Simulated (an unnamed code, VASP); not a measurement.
## Li16H2O: VASP beside the unnamed code

INCAR

```
PREC = Accurate
ENCUT = 520
EDIFF = 1E-7
ISMEAR = 0
SIGMA = 0.1
LREAL = Auto
LASPH = T
NELM = 60
ALGO = Normal
ISIF = 2
LWAVE = F
LCHARG = F
LDIPOL = T
IDIPOL = 3
DIPOL = 0.5 0.5 0.458
GGA = PE
IVDW = 12
NBANDS = 43
```

File KPOINTS:

```
regular mesh
0
Gamma
  3 3 1
```

The input POSCAR:

```
Li16H2O
1.0
    6.6501031496      0.0000000000      0.0000000000
    0.0000000000      6.6501031496      0.0000000000
    0.0000000000      0.0000000000     24.5536773622
Li O H
16 1 2
Direct
    0.2500000000      0.7500000000      0.3258167761
    0.2500000000      0.2500000000      0.3258167761
    0.7500000000      0.7500000000      0.3258167761
    0.7500000000      0.2500000000      0.3258167761
    0.5000000000      0.5000000000      0.3935266252
    0.5000000000      0.0000000000      0.3935266252
    0.0000000000      0.5000000000      0.3935266252
    0.0000000000      0.0000000000      0.3935266252
    0.7485395388      0.2499663390      0.4633496508
    0.7632952387      0.7496797505      0.4660666516
    0.2503407461      0.2499553268      0.4611959402
    0.2377904970      0.7496785930      0.4651541298
    0.0111183455      0.0104261479      0.5465307817
    0.0113338605      0.4875024387      0.5466358775
    0.4944693804     -0.0023044913      0.5358745445
    0.4947107209      0.5017917930      0.5360235786
   -0.0660563149      0.2489515860      0.5934682776
   -0.2161770578      0.2489992235      0.5864369079
   -0.0478723287      0.2493710821      0.6331805020
```

Input for the unnamed code:

```yaml
crystal:
  lattice:
    - [6.6501031496, 0.0, 0.0]
    - [0.0, 6.6501031496, 0.0]
    - [0.0, 0.0, 24.5536773622]
  atoms:
    - { symbol: Li, position: [0.25, 0.75, 0.3258167761] }
    - { symbol: Li, position: [0.25, 0.25, 0.3258167761] }
    - { symbol: Li, position: [0.75, 0.75, 0.3258167761] }
    - { symbol: Li, position: [0.75, 0.25, 0.3258167761] }
    - { symbol: Li, position: [0.5, 0.5, 0.3935266252] }
    - { symbol: Li, position: [0.5, 0.0, 0.3935266252] }
    - { symbol: Li, position: [0.0, 0.5, 0.3935266252] }
    - { symbol: Li, position: [0.0, 0.0, 0.3935266252] }
    - { symbol: Li, position: [0.7485395388, 0.249966339, 0.4633496508] }
    - { symbol: Li, position: [0.7632952387, 0.7496797505, 0.4660666516] }
    - { symbol: Li, position: [0.2503407461, 0.2499553268, 0.4611959402] }
    - { symbol: Li, position: [0.237790497, 0.749678593, 0.4651541298] }
    - { symbol: Li, position: [0.0111183455, 0.0104261479, 0.5465307817] }
    - { symbol: Li, position: [0.0113338605, 0.4875024387, 0.5466358775] }
    - { symbol: Li, position: [0.4944693804, -0.0023044913, 0.5358745445] }
    - { symbol: Li, position: [0.4947107209, 0.501791793, 0.5360235786] }
    - { symbol: O, position: [-0.0660563149, 0.248951586, 0.5934682776] }
    - { symbol: H, position: [-0.2161770578, 0.2489992235, 0.5864369079] }
    - { symbol: H, position: [-0.0478723287, 0.2493710821, 0.633180502] }
basis:
  ecutwfc: 420
kpoints:
  mp_grid: { grid: [3, 3, 1] }
hamiltonian:
  xc: pbe
  dispersion: d3bj
scf:
  occupations: { method: gaussian, width: 0.1 }
output:
  forces: true
  eigenvalues: true
  write_density: true
  volumetric_format: npy
efield:
  axis: 3
  dipole_correction: true
  ramp_width: 0.04
```

Alike in both runs: task single point; functional PBE; dispersion D3(BJ); k mesh 3 × 3 × 1; occupations gaussian, width 0.1 eV; no spin polarisation.

|  | VASP | unnamed code |
| --- | --- | --- |
| version | VASP 6.6.1 | unnamed code |
| potentials or method | VASP PAW PBE potentials, release 64 (Li_sv, O, H) | scalar-relativistic, plane waves, PAW |
| plane-wave cutoff (eV) | 520 | 420 |
| valence electrons in the cell | 56 | 56 |

The unnamed code gave:

```
gap on the k mesh at the Fermi level (eV) : none
rms of the force components (eV/Å)        : 0.061
```

Question: What did VASP give for the same quantities?

Answer: gap on the k mesh at the Fermi level (eV): none; rms of the force components (eV/Å): 0.064.

Atom by atom the forces differ by 0.019 eV/Å (rms over components). A gap of «none» marks a metal or a gap that the smearing closes.

Noted on VASP's run: the cutoff is under 1.25 times that of the potentials, so the pressure is a little rough.

Cost of the runs:

|  | VASP | unnamed code |
| --- | --- | --- |
| wall time | not given | 19 s |
| run on | 1 core | 2 threads |
| processor | Intel Xeon 8259CL | Arm Neoverse V1 |
| launch command | `mpirun -np 1 vasp_std > vasp.out` | `dft run input.yaml --threads 2 --pin off --max-ram 6144MiB --backend cpu --events-out ev --progress --plain --runs-dir out` |

Each time is that of a single run on a host shared with other jobs, which can slow it. A run may also have computed things that aren't shown. The unnamed code was a development build.
